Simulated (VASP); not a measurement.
Set up this calculation in VASP 6.6.1, as the native input.

* Task: single point
* Functional: PBEsol
* Potentials or basis: VASP PAW PBE potentials, release 64 (Cd, Mn_pv)
* Cutoff: 500 eV
* k mesh: 8 × 8 × 8
* Occupations: fermi-dirac, width 0.1 eV
* Spin: non-collinear spin, typed start, spin-orbit coupling
* Starting moments: [[0.0, 0.0, 0.0], [-4.412, 0.607, -0.646]] μB
* Dipole correction: no
* Further INCAR settings: ALGO = Normal; EDIFF = 1e-06; NBANDS = 37

The structure of MnCd lies in POSCAR:

```
MnCd
1.0
    0.0000000000      2.6745534100      2.6745534100
    2.6745534100      0.0000000000      2.6745534100
    2.6745534100      2.6745534100      0.0000000000
Cd Mn
1 1
Direct
    0.5000000000      0.5000000000      0.5000000000
    0.0000000000      0.0000000000      0.0000000000
```

The input as run:

INCAR

```
SYSTEM = MnCd
PREC = Accurate
ENCUT = 500
EDIFF = 1E-6
ISMEAR = -1
SIGMA = 0.1
LREAL = .False.
LASPH = .True.
NELM = 200
ALGO = Normal
ISIF = 2
LWAVE = .False.
LCHARG = .False.
MAGMOM = 0 0 0 -4.412 0.607 -0.646
LORBIT = 11
LSORBIT = .True.
GGA_COMPAT = .False.
LORBMOM = .True.
LMAXMIX = 4
GGA = PS
NBANDS = 37
```

KPOINTS

```
Automatic mesh
0
Gamma
  8 8 8
  0 0 0
```

Potentials or basis: VASP PAW PBE potentials, release 64 (Cd, Mn_pv).

Run with:

```bash
$ cat potpaw_PBE.64/Cd/POTCAR potpaw_PBE.64/Mn_pv/POTCAR > POTCAR
$ mpirun -np 1 vasp_ncl > vasp.out
```

Results of the run:

The pressure is 1.3 GPa, the net moment is 3.73 μB per cell and the valence electrons inside the program's atomic spheres are Cd 10.46; Mn 11.49.

Caveat: the PAW data sets were made with another functional, which shifts forces and pressure a little.

It took 52 min on 1 thread of Intel Xeon 8259CL (shared host), peak memory 0.61 GiB.
